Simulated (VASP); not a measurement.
# Ta2SiN2 (P-3m1) in VASP: notebook, part 2 of 2

VASP 6.6.1. The steps go on from the part before.

## 3. Single point, PBE

This run uses another cell than the first one, of 13.53 Å³/atom.

Contents of INCAR:

```
SYSTEM = Ta2SiN2
ALGO     = Normal         ! electronic algorithm
EDIFF    = 1E-6           ! SCF threshold, eV
ENCUT    = 600            ! plane-wave cutoff, eV
GGA      = PE             ! functional
GGA_COMPAT= .FALSE.      
ISIF     = 2              ! what is computed and relaxed
ISMEAR   = 0              ! smearing method
LASPH    = .TRUE.         ! aspherical terms in the spheres
LCHARG   = .TRUE.         ! write CHGCAR
LELF     = .TRUE.         ! ELF
LREAL    = .FALSE.        ! projectors in reciprocal space
LVHAR    = .TRUE.       
LWAVE    = .FALSE.        ! write WAVECAR
NBANDS   = 26             ! bands
NELM     = 120            ! most SCF steps
PREC     = Accurate       ! precision mode
SIGMA    = 0.1            ! smearing width, eV
```

Contents of KPOINTS:

```
k-points
0
G
  6 6 4
  0 0 0
```

Contents of POSCAR:

```
Ta2SiN2
1.0
    3.4637531616      0.0000000000      0.0000000000
   -1.7318765808      2.9996982304      0.0000000000
    0.0000000000      0.0000000000      6.5128827729
Ta Si N
2 1 2
Direct
    0.3333333333      0.6666666667      0.2907186054
    0.6666666667      0.3333333333      0.7092813946
    0.0000000000      0.0000000000      0.0000000000
    0.3333333333      0.6666666667      0.6291504085
    0.6666666667      0.3333333333      0.3708495915
```

Potentials or basis: VASP PAW PBE potentials, release 64 (Ta_pv, Si, N).

The run is started by

```
$ cat potpaw_PBE.64/Ta_pv/POTCAR potpaw_PBE.64/Si/POTCAR potpaw_PBE.64/N/POTCAR > POTCAR
$ mpirun -np 1 vasp_std > vasp.out
```

OUTCAR:

```text
SYSTEM = Ta2SiN2
   EDIFF = 1E-6
   ENCUT = 600
   GGA = PE
   ISIF = 2
   ISMEAR = 0
   LASPH = .TRUE.
   LREAL = .FALSE.
   NELM = 120
   PREC = Accurate

 ion  position               nearest neighbor table
   1  0.333  0.667  0.291-   5 2.07   5 2.07   5 2.07   4 2.20   3 2.75   3 2.75   3 2.75   2 3.38
                             2 3.38   2 3.38
   2  0.667  0.333  0.709-   4 2.07   4 2.07   4 2.07   5 2.20   3 2.75   3 2.75   3 2.75   1 3.38
                             1 3.38   1 3.38
   3  0.000  0.000  0.000-   1 2.75   2 2.75   2 2.75   1 2.75   2 2.75   1 2.75
   4  0.333  0.667  0.629-   2 2.07   2 2.07   2 2.07   1 2.20
   5  0.667  0.333  0.371-   1 2.07   1 2.07   1 2.07   2 2.20

  LATTYP: Found a hexagonal cell.
 ALAT       =     3.4637531616
 C/A-ratio  =     1.8802964498

  Lattice vectors:

 A1 = (   3.4637531616,   0.0000000000,   0.0000000000)
 A2 = (  -1.7318765808,   2.9996982304,   0.0000000000)
 A3 = (   0.0000000000,   0.0000000000,   6.5128827729)

Analysis of symmetry for initial positions (statically):
=====================================================================
 Subroutine PRICEL returns:
 Original cell was already a primitive cell.

 Routine SETGRP: Setting up the symmetry group for a
 hexagonal supercell.

 Subroutine GETGRP returns: Found 12 space group operations
 (whereof 12 operations were pure point group operations)
 out of a pool of 24 trial point group operations.

The static configuration has the point symmetry D_3d.

Analysis of symmetry for dynamics (positions and initial velocities):
=====================================================================
 Subroutine PRICEL returns:
 Original cell was already a primitive cell.

 Routine SETGRP: Setting up the symmetry group for a
 hexagonal supercell.

 Subroutine GETGRP returns: Found 12 space group operations
 (whereof 12 operations were pure point group operations)
 out of a pool of 24 trial point group operations.

The dynamic configuration has the point symmetry D_3d.

 Subroutine INISYM returns: Found 12 space group operations
 (whereof 12 operations are pure point group operations),
 and found     1 'primitive' translations

----------------------------------------------------------------------------------------

                                     Primitive cell

  volume of cell :      67.6702

  direct lattice vectors                    reciprocal lattice vectors
     3.463753162  0.000000000  0.000000000     0.288704175  0.166683433  0.000000000
    -1.731876581  2.999698230  0.000000000     0.000000000  0.333366867  0.000000000
     0.000000000  0.000000000  6.512882773     0.000000000  0.000000000  0.153541839

  length of vectors
     3.463753162  3.463753162  6.512882773     0.333366867  0.333366867  0.153541839

  position of ions in fractional coordinates (direct lattice)
     0.333333333  0.666666667  0.290718605
     0.666666667  0.333333333  0.709281395
     0.000000000  0.000000000  0.000000000
     0.333333333  0.666666667  0.629150409
     0.666666667  0.333333333  0.370849591

  ion indices of the primitive-cell ions
   primitive index   ion index
                 1           1
                 2           2
[... 27 lines left out ...]

 Found     24 irreducible k-points:

 Following reciprocal coordinates:
            Coordinates               Weight
  0.000000  0.000000  0.000000      1.000000
  0.166667  0.000000  0.000000      6.000000
  0.333333  0.000000  0.000000      6.000000
  0.500000  0.000000  0.000000      3.000000
  0.166667  0.166667  0.000000      6.000000
  0.333333  0.166667  0.000000     12.000000
[... 16 lines left out ...]
  0.333333  0.166667  0.500000     12.000000
  0.333333  0.333333  0.500000      2.000000
   k-points           NKPTS =     24   k-points in BZ     NKDIM =     24   number of bands    NBANDS=     26
   number of dos      NEDOS =    301   number of ions     NIONS =      5
   total plane-waves  NPLWV =  42336
   dimension x,y,z NGX =    28 NGY =   28 NGZ =   54
   dimension x,y,z NGXF=    56 NGYF=   56 NGZF=  108
   ions per type =               2   1   2
   NGX,Y,Z   is equivalent  to a cutoff of  13.44, 13.44, 13.78 a.u.
   NGXF,Y,Z  is equivalent  to a cutoff of  26.88, 26.88, 27.57 a.u.
 SYSTEM =  Ta2SiN2
   PREC   = accura    normal or accurate (medium, high low for compatibility)
   ISTART =      0    job   : 0-new  1-cont  2-samecut
   ICHARG =      2    charge: 1-file 2-atom 10-const
   ISPIN  =      1    spin polarized calculation?
   LNONCOLLINEAR =      F non collinear calculations
   LSORBIT =      F    spin-orbit coupling
   LASPH  =      T    aspherical Exc in radial PAW
   ENCUT  =  600.0 eV  44.10 Ry    6.64 a.u.   6.92  6.92 13.01*2*pi/ulx,y,z
   NELM   =    120;   NELMIN=  2; NELMDL= -5     # of ELM steps
   EDIFF  = 0.1E-05   stopping-criterion for ELM
   LREAL  =      F    real-space projection
   EDIFFG = 0.1E-04   stopping-criterion for IOM
   NSW    =      0    number of steps for IOM
   IBRION =     -1    ionic relax: 0-MD 1-quasi-New 2-CG
   NFREE  =      0    steps in history (QN), initial steepest desc. (CG)
   ISIF   =      2    stress and relaxation
   ISYM   =      2    0-nonsym 1-usesym 2-fastsym
   POTIM  = 0.5000    time-step for ionic-motion
   TEBEG  =    0.0;   TEEND  =   0.0 temperature during run
   PSTRESS=    0.0 pullay stress
   NELECT =      36.0000    total number of electrons
   NUPDOWN=      -1.0000    fix difference up-down
   EMIN   =  10.00;   EMAX   =-10.00  energy-range for DOS
   EFERMI =   0.00;   METHOD = LEGACY
   ISMEAR =     0;   SIGMA  =   0.10  broadening in eV -4-tet -1-fermi 0-gaus
   EFERMI_NEDOS =   21; number of points for ismear=-14 and -15
   IALGO  =     38    algorithm
   IMIX   =      4    mixing-type and parameters
     AMIX     =   0.40;   BMIX     =  1.00
     AMIX_MAG =   1.60;   BMIX_MAG =  1.00
  volume/ion in A,a.u.               =      13.53        91.33
  Fermi-wavevector in a.u.,A,eV,Ry     =   1.326508  2.506736 23.941116  1.759622
  Thomas-Fermi vector in A             =   2.455889
   LORBIT       =      0    0 simple, 1 ext, 2 COOP (PROOUT), +10 PAW based schemes
   GGA     = PE    functional components
   LHFCALC =     F    Hartree Fock is set to
   AEXX    =    0.0000 exact exchange contribution
   IVDW    =     0    specifies the selected vdW correction
   LEPSILON=     F    determine dielectric tensor
   LRPA    =     F    only Hartree local field effects (RPA)
 non-spin polarized calculation
 Gauss-broadening in eV      SIGMA  =   0.10
  energy-cutoff  :      600.00
  volume of cell :       67.67
 maximum number of plane-waves:      2276
   NGX = 13   NGY = 13   NGZ = 27

 number of electron      35.9999999 magnetization

 Free energy of the ion-electron system (eV)
  ---------------------------------------------------
  ext. energy  EPLUGINS =         0.00000000
  ---------------------------------------------------
  free energy    TOTEN  =       -48.43317916 eV

  energy without entropy =      -48.42184803  energy(sigma->0) =      -48.42751360

 E-fermi :   7.0718     XC(G=0): -11.8262

 val. band max:        7.0253919792   @ k =   0.3333   0.3333   0.5000
 cond. band min:       7.0957706484   @ k =   0.1667   0.0000   0.0000
 fundamental gap:      0.0703786692
 Fermi energy:         7.0717955994

 k-point     1 :       0.0000    0.0000    0.0000
  band No.  band energies     occupation
      1     -28.7311      2.00000
      2     -28.6184      2.00000
      3     -28.6184      2.00000
      4     -28.5847      2.00000
      5     -28.5847      2.00000
      6     -28.5067      2.00000
[... 685 lines left out ...]
     25      11.1466      0.00000
     26      12.0866      0.00000

------------------------ aborting loop because EDIFF is reached ----------------------------------------

  FORCE on cell =-STRESS in cart. coord.  units (eV):
  Direction    XX          YY          ZZ          XY          YZ          ZX
  --------------------------------------------------------------------------------------
  -------------------------------------------------------------------------------------
  Total        0.0869142      0.0869142     -0.0231006     -0.0000000      0.0000000     -0.0000000
  in kB        2.0578023      2.0578023     -0.5469353     -0.0000000      0.0000000     -0.0000000
  external PRESSURE =       1.1895564 kB  Pullay stress =       0.0000000 kB

 VOLUME and BASIS-vectors are now :
 -----------------------------------------------------------------------------
  energy-cutoff  :      600.00
  volume of cell :       67.67
      direct lattice vectors                 reciprocal lattice vectors
     3.463753162  0.000000000  0.000000000     0.288704175  0.166683433  0.000000000
    -1.731876581  2.999698230  0.000000000     0.000000000  0.333366867  0.000000000
     0.000000000  0.000000000  6.512882773     0.000000000  0.000000000  0.153541839

 POSITION                                       TOTAL-FORCE (eV/Angst)
 -----------------------------------------------------------------------------------
     -0.00000      1.99980      1.89342        -0.000000      0.000000     -0.130580
      1.73188      0.99990      4.61947         0.000000     -0.000000      0.130580
      0.00000      0.00000      0.00000        -0.000000     -0.000000      0.000000
     -0.00000      1.99980      4.09758        -0.000000      0.000000     -0.249912
      1.73188      0.99990      2.41530         0.000000     -0.000000      0.249912
 -----------------------------------------------------------------------------------
    total drift:                                0.000000      0.000000      0.000000

  FREE ENERGIE OF THE ION-ELECTRON SYSTEM (eV)
  ---------------------------------------------------
  free  energy   TOTEN  =       -48.4331791648 eV

  energy  without entropy=      -48.4218480331  energy(sigma->0) =      -48.42751360
```

Wall time 49 s (1 thread of Intel Xeon (Emerald Rapids), shared host); peak memory 0.22 GiB.

Results:

| Item | Value |
| --- | --- |
| Free energy | -48.4332 eV |
| Pressure | 0.1 GPa |
| Largest force | 0.250 eV/Å |
| Band gap on the k mesh | zero (bands 18 and 19 overlap by 1.16 eV) |

Forces on the atoms (eV/Å):
```
Ta   0.000  0.000 -0.131
Ta   0.000  0.000  0.131
Si   0.000  0.000  0.000
N    0.000  0.000 -0.250
N    0.000  0.000  0.250
```

Stress tensor (GPa, compression positive):
```
 0.21  0.00  0.00
 0.00  0.21  0.00
 0.00  0.00 -0.05
```

Levels at points of the mesh, in eV from the Fermi level:
```
           k point  band 15  band 16  band 17  band 18  band 19  band 20  band 21  band 22
(0.00, 0.00, 0.00)    -4.94     0.04     0.04     0.25     0.67     0.67     1.21     2.53
(0.50, 0.00, 0.00)    -3.53    -3.48    -1.88    -0.76     0.30     1.15     1.79     1.80
(0.00, 0.00, 0.50)    -2.25    -2.11     0.45     0.45     0.65     0.65     1.45     2.47
(0.50, 0.00, 0.50)    -3.48    -2.74    -1.73    -0.93     0.81     0.92     0.98     1.35
```

Caveat: spin-orbit coupling is left out, which moves the levels of the heavy elements.

## 4. Single point, PBE

This run uses another cell than the first one, of 13.53 Å³/atom.

Contents of INCAR:

```
SYSTEM = Ta2SiN2
  PREC = Accurate
  ENCUT = 600
  EDIFF = 1E-6
  ISMEAR = 0
  SIGMA = 0.15
  LREAL = .FALSE.
  LASPH = .TRUE.
  NELM = 120
  ALGO = Normal
  ISIF = 2
  LWAVE = .FALSE.
  LCHARG = .FALSE.
  GGA = PE
  NBANDS = 26
  GGA_COMPAT = .FALSE.
```

Contents of KPOINTS:

```
regular mesh
0
G
  4 4 2
  0 0 0
```

POSCAR is that of step 3.

Potentials or basis: VASP PAW PBE potentials, release 64 (Ta_pv, Si, N).

The run is started by

```
$ cat potpaw_PBE.64/Ta_pv/POTCAR potpaw_PBE.64/Si/POTCAR potpaw_PBE.64/N/POTCAR > POTCAR
$ mpirun -np 1 vasp_std > vasp.out
```

OUTCAR:

```text
SYSTEM = Ta2SiN2
   PREC = Accurate
   ENCUT = 600
   EDIFF = 1E-6
   ISMEAR = 0
   LREAL = .FALSE.
   LASPH = .TRUE.
   NELM = 120
   ISIF = 2
   GGA = PE

 ion  position               nearest neighbor table
   1  0.333  0.667  0.291-   5 2.07   5 2.07   5 2.07   4 2.20   3 2.75   3 2.75   3 2.75   2 3.38
                             2 3.38   2 3.38
   2  0.667  0.333  0.709-   4 2.07   4 2.07   4 2.07   5 2.20   3 2.75   3 2.75   3 2.75   1 3.38
                             1 3.38   1 3.38
   3  0.000  0.000  0.000-   1 2.75   2 2.75   2 2.75   1 2.75   2 2.75   1 2.75
   4  0.333  0.667  0.629-   2 2.07   2 2.07   2 2.07   1 2.20
   5  0.667  0.333  0.371-   1 2.07   1 2.07   1 2.07   2 2.20

  LATTYP: Found a hexagonal cell.
 ALAT       =     3.4637531616
 C/A-ratio  =     1.8802964498

  Lattice vectors:

 A1 = (   3.4637531616,   0.0000000000,   0.0000000000)
 A2 = (  -1.7318765808,   2.9996982304,   0.0000000000)
 A3 = (   0.0000000000,   0.0000000000,   6.5128827729)

Analysis of symmetry for initial positions (statically):
=====================================================================
 Subroutine PRICEL returns:
 Original cell was already a primitive cell.

[... 162 lines left out ...]
 cond. band min:       7.1117791955   @ k =   0.0000   0.0000   0.0000
 fundamental gap:      0.0404192731
 Fermi energy:         7.1047227389

 k-point     1 :       0.0000    0.0000    0.0000
  band No.  band energies     occupation
      1     -28.7471      2.00000
      2     -28.6050      2.00000
      3     -28.6050      2.00000
      4     -28.5713      2.00000
      5     -28.5713      2.00000
      6     -28.5234      2.00000
[... 221 lines left out ...]
     25      11.2341      0.00000
     26      11.7133      0.00000

------------------------ aborting loop because EDIFF is reached ----------------------------------------

  FORCE on cell =-STRESS in cart. coord.  units (eV):
  Direction    XX          YY          ZZ          XY          YZ          ZX
  --------------------------------------------------------------------------------------
  -------------------------------------------------------------------------------------
  Total        0.1937954      0.1937954      0.3819137     -0.0000000      0.0000000      0.0000000
  in kB        4.5883464      4.5883464      9.0422818     -0.0000000      0.0000000      0.0000000
  external PRESSURE =       6.0729916 kB  Pullay stress =       0.0000000 kB

 VOLUME and BASIS-vectors are now :
 -----------------------------------------------------------------------------
  energy-cutoff  :      600.00
  volume of cell :       67.67
      direct lattice vectors                 reciprocal lattice vectors
     3.463753162  0.000000000  0.000000000     0.288704175  0.166683433  0.000000000
    -1.731876581  2.999698230  0.000000000     0.000000000  0.333366867  0.000000000
     0.000000000  0.000000000  6.512882773     0.000000000  0.000000000  0.153541839

 POSITION                                       TOTAL-FORCE (eV/Angst)
 -----------------------------------------------------------------------------------
     -0.00000      1.99980      1.89342        -0.000000     -0.000000     -0.050858
      1.73188      0.99990      4.61947         0.000000      0.000000      0.050858
      0.00000      0.00000      0.00000        -0.000000      0.000000      0.000000
     -0.00000      1.99980      4.09758        -0.000000      0.000000     -0.015704
      1.73188      0.99990      2.41530         0.000000     -0.000000      0.015704
 -----------------------------------------------------------------------------------
    total drift:                                0.000000      0.000000      0.000000

  FREE ENERGIE OF THE ION-ELECTRON SYSTEM (eV)
  ---------------------------------------------------
  free  energy   TOTEN  =       -48.3313143939 eV

  energy  without entropy=      -48.3063855286  energy(sigma->0) =      -48.31884996
```

OSZICAR:

```text
N       E                     dE             d eps       ncg     rms          rms(c)
DAV:   1     0.296598530778E+03    0.29660E+03   -0.20715E+04   416   0.150E+03
DAV:   2    -0.401121360180E+02   -0.33671E+03   -0.32603E+03   512   0.409E+02
DAV:   3    -0.568720966657E+02   -0.16760E+02   -0.16489E+02   524   0.868E+01
DAV:   4    -0.571058723543E+02   -0.23378E+00   -0.23335E+00   510   0.109E+01
DAV:   5    -0.571091125847E+02   -0.32402E-02   -0.32357E-02   536   0.119E+00    0.335E+01
DAV:   6    -0.486745946696E+02    0.84345E+01   -0.43643E+01   506   0.403E+01    0.119E+01
DAV:   7    -0.483856320962E+02    0.28896E+00   -0.30184E+00   516   0.107E+01    0.838E+00
DAV:   8    -0.483326823716E+02    0.52950E-01   -0.31139E-01   488   0.401E+00    0.549E-01
DAV:   9    -0.483314984618E+02    0.11839E-02   -0.22672E-02   542   0.866E-01    0.295E-01
DAV:  10    -0.483313050864E+02    0.19338E-03   -0.25373E-03   502   0.383E-01    0.137E-01
DAV:  11    -0.483313119998E+02   -0.69135E-05   -0.56527E-04   500   0.162E-01    0.413E-02
DAV:  12    -0.483313147606E+02   -0.27608E-05   -0.46328E-05   496   0.523E-02    0.905E-03
DAV:  13    -0.483313143939E+02    0.36670E-06   -0.51272E-06   454   0.129E-02
   1 F= -.48331314E+02 E0= -.48318850E+02  d E =-.249289E-01
```

Wall time 14 s (1 thread of Intel Xeon 8481C, shared host); peak memory 0.2 GiB.

What came out:

- Free energy: -48.3313 eV
- Pressure: 0.6 GPa
- Largest force: 0.051 eV/Å
- Band gap on the k mesh: zero (bands 18 and 19 overlap by 0.45 eV)

Forces in eV/Å, atoms in the order of the input:
```
Ta   0.000  0.000 -0.051
Ta   0.000  0.000  0.051
Si   0.000  0.000  0.000
N    0.000  0.000 -0.016
N    0.000  0.000  0.016
```

Levels at points of the mesh, in eV from the Fermi level:
```csv
k point,band 15,band 16,band 17,band 18,band 19,band 20,band 21,band 22
"(0.00, 0.00, 0.00)",-4.97,0.01,0.01,0.23,0.63,0.63,1.18,2.48
"(0.50, 0.00, 0.00)",-3.54,-3.47,-1.91,-0.81,0.28,1.11,1.76,1.78
"(0.00, 0.00, 0.50)",-2.27,-2.15,0.42,0.42,0.61,0.61,1.42,2.44
"(0.50, 0.00, 0.50)",-3.47,-2.78,-1.76,-0.98,0.77,0.89,0.96,1.32
```

Caveat: the k points lie up to 0.52 Å⁻¹ apart; spin-orbit coupling is left out, which moves the levels of the heavy elements.

## 5. Overview

| task | cell | k mesh | smearing | gap on the mesh (eV) | pressure (GPa) | largest force (eV/Å) |
| --- | --- | --- | --- | --- | --- | --- |
| relaxation of cell and atoms | relaxed from a = 3.550, b = 3.550, c = 6.040 Å, angles 90.0, 90.0, 120.0°, 5 atoms, atomic positions A | 4 × 4 × 2 | gaussian 0.15 eV | none | 0.0 | 0.01 |
| single point | a = 3.464, b = 3.464, c = 6.513 Å, angles 90.0, 90.0, 120.0°, 5 atoms, atomic positions B | 6 × 6 × 4 | gaussian 0.1 eV | none | 0.1 | 0.25 |
| single point | a = 3.464, b = 3.464, c = 6.513 Å, angles 90.0, 90.0, 120.0°, 5 atoms, atomic positions B | 4 × 4 × 2 | gaussian 0.15 eV | none | 0.6 | 0.05 |

Alike in all rows: level PBE; potentials or basis VASP PAW PBE potentials, release 64 (Ta_pv, Si, N); no spin polarisation; cutoff (eV) 600.

Caveats: some runs use coarse meshes; spin-orbit coupling is left out, which moves the levels of the heavy elements.

Absolute energies hang on the potentials; compare differences alone.

The gap in the log of VASP goes by the Fermi energy; the results here count the filled bands.